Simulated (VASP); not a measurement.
InAs:

```
CELL_PARAMETERS angstrom
0.00000 3.02400 3.02400
3.02400 0.00000 3.02400
3.02400 3.02400 0.00000
ATOMIC_POSITIONS crystal
In 0.00000 0.00000 0.00000
As 0.75000 0.75000 0.75000
```

Base run:

```yaml
Program: VASP 6.6.1
Functional: r2SCAN
Potentials_or_basis: VASP PAW PBE potentials, release 64 (In_d, As)
Cutoff: 550 eV
k_mesh: 10 × 10 × 10
Occupations: fermi-dirac, width 0.08 eV
Spin: no spin polarisation
```

Its results: band gap on the k mesh 0.25 eV; pressure 1.9 GPa.

The run is repeated on the same cell with these changes: functional from r2SCAN to LDA; potentials or basis from VASP PAW PBE potentials, release 64 (In_d, As) to VASP PAW LDA potentials, release 64 (In_d, As); cutoff from 550 eV to 500 eV. What comes out?

Band gap on the k mesh zero (filled and empty bands touch); pressure -0.5 GPa.

Caveats: semilocal functionals underestimate gaps, and a narrow one can read as zero; spin-orbit coupling is left out, which moves the levels of the heavy elements; the PAW data sets were made with another functional, which shifts forces and pressure a little (at least some runs).

Wall time of the runs with 2 atoms in the input: LDA single point, 14 s; r2SCAN single point, 1.9 min. They ran on one MPI rank of Intel Xeon Platinum 8488C (Sapphire Rapids). Launch command: `mpirun -np 1 vasp_std > vasp.out`. The times give a sense of scale, and aren't a controlled comparison. The hosts were shared, so the times are rough.
